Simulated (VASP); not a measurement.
Write the native input for VASP 6.6.1 that does the following.

```yaml
Task: single point
Functional: PBE
Potentials_or_basis: VASP PAW PBE potentials, release 64 (Sr_sv, O)
Cutoff: 600 eV
k_mesh: 6 × 6 × 6
Occupations: gaussian, width 0.02 eV
Spin: no spin polarisation
Dipole_correction: no
Further_INCAR_settings: ALGO = Normal; EDIFF = 1e-06; NBANDS = 15
```

The structure of SrO lies in POSCAR:

```
SrO
1.0
   -0.0279697425      2.5956125133      2.5956125133
    2.5956125133     -0.0279697425      2.5956125133
    2.5956125133      2.5956125133     -0.0279697425
Sr O
1 1
Direct
    0.0000000000      0.0000000000      0.0000000000
    0.5000000000      0.5000000000      0.5000000000
```

This cell differs from its parent crystal: strained cell.

The input as run:

INCAR

```
ALGO = Normal ; EDIFF = 1E-6
ENCUT = 600 ; GGA = PE
GGA_COMPAT = False ; ISIF = 2
ISMEAR = 0 ; LASPH = True
LCHARG = True ; LELF = True
LREAL = False ; LVHAR = True
LWAVE = False ; NBANDS = 15
NELM = 120 ; PREC = Accurate
SIGMA = 0.02
```

KPOINTS

```
k-points
0
Gamma
  6 6 6
```

Potentials or basis: VASP PAW PBE potentials, release 64 (Sr_sv, O).

Command:

```bash
$ cat potpaw_PBE.64/Sr_sv/POTCAR potpaw_PBE.64/O/POTCAR > POTCAR
$ mpirun -np 1 vasp_std > vasp.out
```

Results of the run:

```json
{
  "Pressure": "-0.8 GPa",
  "Band gap on the k mesh": "3.26 eV (least direct gap 3.39 eV)"
}
```

Caveat: the cell differs from its parent crystal (strained cell).

Run time: 37 s on 1 thread of Intel Xeon 8481C (shared host), peak memory 0.18 GiB.
